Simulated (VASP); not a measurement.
# C (Im-3m) in VASP: notebook

C is run at these levels: PBE; tasks: single point, relaxation of cell and atoms.

Everything below comes from runs of VASP 6.6.1. Logs are shortened: lines on timing, memory, paths and dates and some standing lists are left out, and cuts for length are marked.

## (1) The cell of the first run

Symmetry: Im-3m, No. 229, cubic system. The conventional cell has a = 2.368 Å, b = 2.368 Å, c = 2.368 Å, α = 90.00°, β = 90.00°, γ = 90.00°. C (site symmetry m-3m) has 14 C at 2.05 to 2.37 Å within 2.7 Å.

## (2) Single point, PBE

INCAR reads:

```
ALGO = Normal ; EDIFF = 1E-7
ENCUT = 520 ; GGA = PE
ISIF = 2 ; ISMEAR = -1
LASPH = T ; LCHARG = F
LREAL = F ; LWAVE = F
NBANDS = 8 ; NELM = 60
PREC = Accurate ; SIGMA = 0.03
```

KPOINTS reads:

```
k-points
0
Gamma
  16 16 16
```

POSCAR reads:

```
C
1.0
   -1.1840853012      1.1840853012      1.1840853012
    1.1840853012     -1.1840853012      1.1840853012
    1.1840853012      1.1840853012     -1.1840853012
C
1
Direct
    0.0000000000      0.0000000000      0.0000000000
```

Potentials or basis: VASP PAW PBE potentials, release 64 (C).

Command:

```
$ cat potpaw_PBE.64/C/POTCAR > POTCAR
$ mpirun -np 1 vasp_std > vasp.out
```

OUTCAR:

```text
EDIFF = 1E-7
   ENCUT = 520
   GGA = PE
   ISIF = 2
   ISMEAR = -1
   LASPH = T
   LREAL = F
   NELM = 60
   PREC = Accurate

 ion  position               nearest neighbor table
   1  0.000  0.000  0.000-

  LATTYP: Found a body centered cubic cell.
 ALAT       =     2.3681706024

  Lattice vectors:

 A1 = (  -1.1840853012,   1.1840853012,   1.1840853012)
 A2 = (   1.1840853012,  -1.1840853012,   1.1840853012)
 A3 = (   1.1840853012,   1.1840853012,  -1.1840853012)

Analysis of symmetry for initial positions (statically):
=====================================================================
 Subroutine PRICEL returns:
 Original cell was already a primitive cell.

 Routine SETGRP: Setting up the symmetry group for a
 body centered cubic supercell.

 Subroutine GETGRP returns: Found 48 space group operations
 (whereof 48 operations were pure point group operations)
 out of a pool of 48 trial point group operations.

The static configuration has the point symmetry O_h .

Analysis of symmetry for dynamics (positions and initial velocities):
=====================================================================
 Subroutine PRICEL returns:
 Original cell was already a primitive cell.

 Routine SETGRP: Setting up the symmetry group for a
 body centered cubic supercell.

 Subroutine GETGRP returns: Found 48 space group operations
 (whereof 48 operations were pure point group operations)
 out of a pool of 48 trial point group operations.

The dynamic configuration has the point symmetry O_h .

 Subroutine INISYM returns: Found 48 space group operations
 (whereof 48 operations are pure point group operations),
 and found     1 'primitive' translations

----------------------------------------------------------------------------------------

                                     Primitive cell

  volume of cell :       6.6406

  direct lattice vectors                    reciprocal lattice vectors
    -1.184085301  1.184085301  1.184085301     0.000000000  0.422266875  0.422266875
     1.184085301 -1.184085301  1.184085301     0.422266875  0.000000000  0.422266875
     1.184085301  1.184085301 -1.184085301     0.422266875  0.422266875  0.000000000

  length of vectors
     2.050895902  2.050895902  2.050895902     0.597175542  0.597175542  0.597175542

  position of ions in fractional coordinates (direct lattice)
     0.000000000  0.000000000  0.000000000

  ion indices of the primitive-cell ions
   primitive index   ion index
                 1           1

----------------------------------------------------------------------------------------

 KPOINTS: k-points

Automatic generation of k-mesh.
 Grid dimensions read from file:
 generate k-points for:   16   16   16

 Generating k-lattice:

  Cartesian coordinates                     Fractional coordinates (reciprocal lattice)
     0.000000000  0.026391680  0.026391680     0.062500000  0.000000000  0.000000000
     0.026391680  0.000000000  0.026391680     0.000000000  0.062500000  0.000000000
     0.026391680  0.026391680  0.000000000     0.000000000  0.000000000  0.062500000

  Length of vectors
     0.037323471  0.037323471  0.037323471

  Shift w.r.t. Gamma in fractional coordinates (k-lattice)
     0.000000000  0.000000000  0.000000000

 Subroutine IBZKPT returns following result:
 ===========================================

 Found    145 irreducible k-points:

 Following reciprocal coordinates:
            Coordinates               Weight
  0.000000  0.000000  0.000000      1.000000
  0.062500  0.000000  0.000000     12.000000
  0.125000  0.000000  0.000000     12.000000
  0.187500  0.000000  0.000000     12.000000
  0.250000  0.000000  0.000000     12.000000
  0.312500  0.000000  0.000000     12.000000
[... 16 lines left out ...]
  0.187500  0.187500  0.000000     24.000000
  0.250000  0.187500  0.000000     48.000000
 [... further k-points ...]
   k-points           NKPTS =    145   k-points in BZ     NKDIM =    145   number of bands    NBANDS=      8
   number of dos      NEDOS =    301   number of ions     NIONS =      1
   total plane-waves  NPLWV =   4096
   dimension x,y,z NGX =    16 NGY =   16 NGZ =   16
   dimension x,y,z NGXF=    32 NGYF=   32 NGZF=   32
   ions per type =               1
   NGX,Y,Z   is equivalent  to a cutoff of  12.97, 12.97, 12.97 a.u.
   NGXF,Y,Z  is equivalent  to a cutoff of  25.94, 25.94, 25.94 a.u.
 SYSTEM =  unknown system
   PREC   = accura    normal or accurate (medium, high low for compatibility)
   ISTART =      0    job   : 0-new  1-cont  2-samecut
   ICHARG =      2    charge: 1-file 2-atom 10-const
   ISPIN  =      1    spin polarized calculation?
   LNONCOLLINEAR =      F non collinear calculations
   LSORBIT =      F    spin-orbit coupling
   LASPH  =      T    aspherical Exc in radial PAW
   ENCUT  =  520.0 eV  38.22 Ry    6.18 a.u.   3.81  3.81  3.81*2*pi/ulx,y,z
   NELM   =     60;   NELMIN=  2; NELMDL= -5     # of ELM steps
   EDIFF  = 0.1E-06   stopping-criterion for ELM
   LREAL  =      F    real-space projection
   EDIFFG = 0.1E-05   stopping-criterion for IOM
   NSW    =      0    number of steps for IOM
   IBRION =     -1    ionic relax: 0-MD 1-quasi-New 2-CG
   NFREE  =      0    steps in history (QN), initial steepest desc. (CG)
   ISIF   =      2    stress and relaxation
   ISYM   =      2    0-nonsym 1-usesym 2-fastsym
   POTIM  = 0.5000    time-step for ionic-motion
   TEBEG  =    0.0;   TEEND  =   0.0 temperature during run
   PSTRESS=    0.0 pullay stress
   NELECT =       4.0000    total number of electrons
   NUPDOWN=      -1.0000    fix difference up-down
   EMIN   =  10.00;   EMAX   =-10.00  energy-range for DOS
   EFERMI =   0.00;   METHOD = LEGACY
   ISMEAR =    -1;   SIGMA  =   0.03  broadening in eV -4-tet -1-fermi 0-gaus
   EFERMI_NEDOS =   21; number of points for ismear=-14 and -15
   IALGO  =     38    algorithm
   IMIX   =      4    mixing-type and parameters
     AMIX     =   0.40;   BMIX     =  1.00
     AMIX_MAG =   1.60;   BMIX_MAG =  1.00
  volume/ion in A,a.u.               =       6.64        44.81
  Fermi-wavevector in a.u.,A,eV,Ry     =   1.382585  2.612707 26.008098  1.911541
  Thomas-Fermi vector in A             =   2.507263
   LORBIT       =      0    0 simple, 1 ext, 2 COOP (PROOUT), +10 PAW based schemes
   GGA     = PE    functional components
   LHFCALC =     F    Hartree Fock is set to
   AEXX    =    0.0000 exact exchange contribution
   IVDW    =     0    specifies the selected vdW correction
   LEPSILON=     F    determine dielectric tensor
   LRPA    =     F    only Hartree local field effects (RPA)
 non-spin polarized calculation
  energy-cutoff  :      520.00
  volume of cell :        6.64
 maximum number of plane-waves:       188
   NGX =  7   NGY =  7   NGZ =  7

 number of electron       4.0000000 magnetization

 Free energy of the ion-electron system (eV)
  ---------------------------------------------------
  ext. energy  EPLUGINS =         0.00000000
  ---------------------------------------------------
  free energy    TOTEN  =        -4.86690224 eV

  energy without entropy =       -4.86534649  energy(sigma->0) =       -4.86612437

 E-fermi :   8.5827     XC(G=0): -13.1556

 val. band max:        8.5650577590   @ k =  -0.4375   0.4375   0.3125
 cond. band min:       8.5967056054   @ k =  -0.3125   0.3125   0.0625
 fundamental gap:      0.0316478465
 Fermi energy:         8.5826879152

 k-point     1 :       0.0000    0.0000    0.0000
  band No.  band energies     occupation
      1     -11.1095      2.00000
      2      17.7108      0.00000
      3      17.7108      0.00000
      4      17.7108      0.00000
      5      41.9130      0.00000
      6      41.9130      0.00000
      7      41.9130      0.00000
      8      44.2229      0.00000

 k-point     2 :       0.0625    0.0000    0.0000
  band No.  band energies     occupation
      1     -10.9339      2.00000
      2      17.2794      0.00000
      3      17.4657      0.00000
      4      17.6610      0.00000
      5      40.5560      0.00000
      6      40.6919      0.00000
      7      42.5321      0.00000
      8      44.2362      0.00000

 k-point     3 :       0.1250    0.0000    0.0000
  band No.  band energies     occupation
      1     -10.4074      2.00000
      2      16.0066      0.00000
      3      16.8127      0.00000
      4      17.5160      0.00000
      5      37.4776      0.00000
      6      38.5270      0.00000
      7      43.8149      0.00000
      8      44.1921      0.00000

 k-point     4 :       0.1875    0.0000    0.0000
  band No.  band energies     occupation
      1      -9.5322      2.00000
      2      13.9803      0.00000
      3      15.9361      0.00000
      4      17.2935      0.00000
      5      34.8197      0.00000
      6      36.4473      0.00000
      7      43.1766      0.00000
      8      44.1549      0.00000

 k-point     5 :       0.2500    0.0000    0.0000
  band No.  band energies     occupation
      1      -8.3119      2.00000
      2      11.3894      0.00000
      3      15.0215      0.00000
      4      17.0254      0.00000
      5      32.9150      0.00000
      6      34.6762      0.00000
      7      43.1439      0.00000
      8      44.1091      0.00000
[... 177 lines left out ...]
 k-point    22 :       0.4375    0.1250    0.0000
  band No.  band energies     occupation
      1       0.2302      2.00000
      2       0.4043      2.00000
      3      11.3083      0.00000
      4      15.2688      0.00000
      5      31.4066      0.00000
      6      33.1370      0.00000
      7      42.3049      0.00000
      8      46.1329      0.00000

 k-point    23 :       0.1875    0.1875    0.0000
  band No.  band energies     occupation
      1      -6.4070      2.00000
      2       9.9288      0.00000
      3      11.7468      0.00000
      4      15.7452      0.00000
      5      33.0942      0.00000
      6      33.7542      0.00000
      7      42.8052      0.00000
      8      44.0306      0.00000

 k-point    24 :       0.2500    0.1875    0.0000
  band No.  band energies     occupation
      1      -4.6924      2.00000
      2       7.7141      2.00000
      3      10.3049      0.00000
      4      15.3227      0.00000
      5      32.8993      0.00000
      6      33.6452      0.00000
      7      42.0389      0.00000
      8      45.1248      0.00000

 [... further k-points ...]

------------------------ aborting loop because EDIFF is reached ----------------------------------------

  FORCE on cell =-STRESS in cart. coord.  units (eV):
  Direction    XX          YY          ZZ          XY          YZ          ZX
  --------------------------------------------------------------------------------------
  -------------------------------------------------------------------------------------
  Total        0.0051696      0.0051696      0.0051696      0.0000000      0.0000000     -0.0000000
  in kB        1.2472755      1.2472755      1.2472755      0.0000000      0.0000000     -0.0000000
  external PRESSURE =       1.2472755 kB  Pullay stress =       0.0000000 kB

 VOLUME and BASIS-vectors are now :
 -----------------------------------------------------------------------------
  energy-cutoff  :      520.00
  volume of cell :        6.64
      direct lattice vectors                 reciprocal lattice vectors
    -1.184085301  1.184085301  1.184085301     0.000000000  0.422266875  0.422266875
     1.184085301 -1.184085301  1.184085301     0.422266875  0.000000000  0.422266875
     1.184085301  1.184085301 -1.184085301     0.422266875  0.422266875  0.000000000

 POSITION                                       TOTAL-FORCE (eV/Angst)
 -----------------------------------------------------------------------------------
      0.00000      0.00000      0.00000         0.000000     -0.000000     -0.000000
 -----------------------------------------------------------------------------------
    total drift:                               -0.000000      0.000000      0.000000

  FREE ENERGIE OF THE ION-ELECTRON SYSTEM (eV)
  ---------------------------------------------------
  free  energy   TOTEN  =        -4.8669022446 eV

  energy  without entropy=       -4.8653464862  energy(sigma->0) =       -4.86612437
```

It took 2.6 s on 1 thread of Intel Xeon Platinum 8488C (Sapphire Rapids), shared host; peak memory 0.11 GiB.

Results:

| Item | Value |
| --- | --- |
| Free energy | -4.8669 eV |
| Pressure | 0.1 GPa |
| Band gap on the k mesh | zero (band 2 reaches 17.71 eV, above the bottom of band 3 at 3.66 eV) |

## (3) Relaxation of cell and atoms, PBE

This run uses another cell than the first one, of 11.12 Å³/atom, 1.675 times its volume.

INCAR reads:

```
SYSTEM = C
  PREC = Accurate
  ENCUT = 600
  EDIFF = 1E-6
  ISMEAR = -1
  SIGMA = 0.03
  LREAL = .FALSE.
  LASPH = .TRUE.
  NELM = 80
  ALGO = Normal
  ISIF = 3
  LWAVE = .FALSE.
  LCHARG = .FALSE.
  GGA = PE
  IBRION = 2
  NSW = 100
  EDIFFG = -0.005
```

KPOINTS reads:

```
Automatic mesh
0
G
  16 16 16
  0 0 0
```

POSCAR reads:

```
C
1.0
   -1.4062500000      1.4062500000      1.4062500000
    1.4062500000     -1.4062500000      1.4062500000
    1.4062500000      1.4062500000     -1.4062500000
C
1
Direct
    0.0000000000      0.0000000000      0.0000000000
```

Potentials or basis: VASP PAW PBE potentials, release 64 (C).

Command:

```
$ cat potpaw_PBE.64/C/POTCAR > POTCAR
$ mpirun -np 1 vasp_std > vasp.out
```

Wall time 27 s (1 thread of Intel Xeon Platinum 8488C (Sapphire Rapids), shared host); peak memory 0.12 GiB.

Results (log left out):

* Free energy: -4.8733 eV
* Relaxed volume: 6.64 Å³/atom
* Relaxed cell: a = 2.051 Å, b = 2.051 Å, c = 2.051 Å, α = 109.47°, β = 109.47°, γ = 109.47°
* Space group after relaxing (to 0.05 Å): Im-3m (No. 229)
* Energy gained by relaxing: 662.6 meV/atom
* Ionic steps: 20
* Pressure after relaxing: 0.0 GPa
* Band gap on the k mesh: zero (band 2 reaches 17.70 eV, above the bottom of band 3 at 3.66 eV)

The path:
| step | energy change (eV) | largest force (eV/Å) | pressure (GPa) | volume (Å³) |
| --- | --- | --- | --- | --- |
| 1 | 0.0000 | 0.0000 | -31.52 | 11.12 |
| 2 | -0.5598 | 0.0000 | -21.17 | 7.96 |
| 3 | -0.6606 | 0.0000 | -3.98 | 6.79 |
| 4 | -0.6623 | 0.0000 | 1.68 | 6.58 |
| 5 | -0.6625 | 0.0000 | -0.53 | 6.66 |
| 6 | -0.6625 | 0.0000 | -0.51 | 6.66 |
| 7 | -0.6625 | 0.0000 | -0.49 | 6.66 |
| 8 | -0.6625 | 0.0000 | -0.48 | 6.66 |
| 9 | -0.6625 | 0.0000 | -0.48 | 6.66 |
| 10 | -0.6625 | 0.0000 | -0.48 | 6.66 |
| 11 | -0.6625 | 0.0000 | -0.48 | 6.66 |
| 12 | -0.6625 | 0.0000 | -0.48 | 6.66 |
| 13 | -0.6625 | 0.0000 | -0.47 | 6.66 |
| 14 | -0.6625 | 0.0000 | -0.47 | 6.66 |
| 15 | -0.6625 | 0.0000 | -0.45 | 6.66 |
| 16 | -0.6625 | 0.0000 | -0.42 | 6.65 |
| 17 | -0.6626 | 0.0000 | -0.36 | 6.65 |
| 18 | -0.6626 | 0.0000 | -0.14 | 6.65 |
| 19 | -0.6626 | 0.0000 | 0.21 | 6.63 |
| 20 | -0.6626 | 0.0000 | 0.00 | 6.64 |

Final structure:
```
CELL_PARAMETERS angstrom
-1.18410 1.18410 1.18410
1.18410 -1.18410 1.18410
1.18410 1.18410 -1.18410
ATOMIC_POSITIONS crystal
C 0.00000 0.00000 0.00000
```

Levels at points of the mesh, in eV from the Fermi level:
| k point | band 1 | band 2 | band 3 | band 4 | band 5 | band 6 |
| --- | --- | --- | --- | --- | --- | --- |
| (0.00, 0.00, 0.00) | -19.69 | 9.13 | 9.13 | 9.13 | 33.33 | 33.33 |
| (0.50, 0.00, 0.00) | -8.90 | -8.61 | 4.45 | 7.71 | 21.76 | 22.87 |
| (0.50, 0.50, 0.50) | -1.56 | -1.56 | -1.56 | 0.65 | 11.99 | 11.99 |

Caveat: the volume moved by over 15 % at a fixed basis, so the end points are rough.

## (4) Single point, PBE (volume scaled by 0.9405)

INCAR reads:

```
SYSTEM = C
ALGO     = Normal         ! electronic algorithm
EDIFF    = 1E-7           ! SCF threshold, eV
ENCUT    = 520            ! plane-wave cutoff, eV
GGA      = PE             ! functional
ISIF     = 2              ! what is computed and relaxed
ISMEAR   = -1             ! smearing method
LASPH    = .True.         ! aspherical terms in the spheres
LCHARG   = .False.        ! write CHGCAR
LREAL    = .False.        ! projectors in reciprocal space
LWAVE    = .False.        ! write WAVECAR
NBANDS   = 8              ! bands
NELM     = 100            ! most SCF steps
PREC     = Accurate       ! precision mode
SIGMA    = 0.03           ! smearing width, eV
```

KPOINTS reads:

```
k-points
0
Gamma
  16 16 16
  0 0 0
```

POSCAR reads:

```
C
1.0
   -1.1601191344      1.1601191344      1.1601191344
    1.1601191344     -1.1601191344      1.1601191344
    1.1601191344      1.1601191344     -1.1601191344
C
1
Direct
    0.0000000000      0.0000000000      0.0000000000
```

Command:

```
$ cat potpaw_PBE.64/C/POTCAR > POTCAR
$ mpirun -np 1 vasp_std > vasp.out
```

Wall time 7.2 s (1 thread of AMD EPYC 7R13, shared host); peak memory 0.08 GiB.

The run converged. Its results:

```
Free energy            : -4.8507 eV
Pressure               : 13.4 GPa
Band gap on the k mesh : zero (band 2 reaches 19.17 eV, above the bottom of band 3 at 4.13 eV)
```

Levels at points of the mesh, in eV from the Fermi level:
```csv
k point,band 1,band 2,band 3,band 4,band 5,band 6,band 7
"(0.00, 0.00, 0.00)",-20.51,9.75,9.75,9.75,34.35,34.35,34.35
"(0.50, 0.00, 0.00)",-9.48,-8.70,4.73,8.19,22.66,23.42,37.01
"(0.50, 0.50, 0.50)",-1.69,-1.69,-1.69,1.42,12.05,12.05,45.66
```

Caveat: the cell differs from its parent crystal (volume scaled by 0.9405).

[end of part 1 of 2]
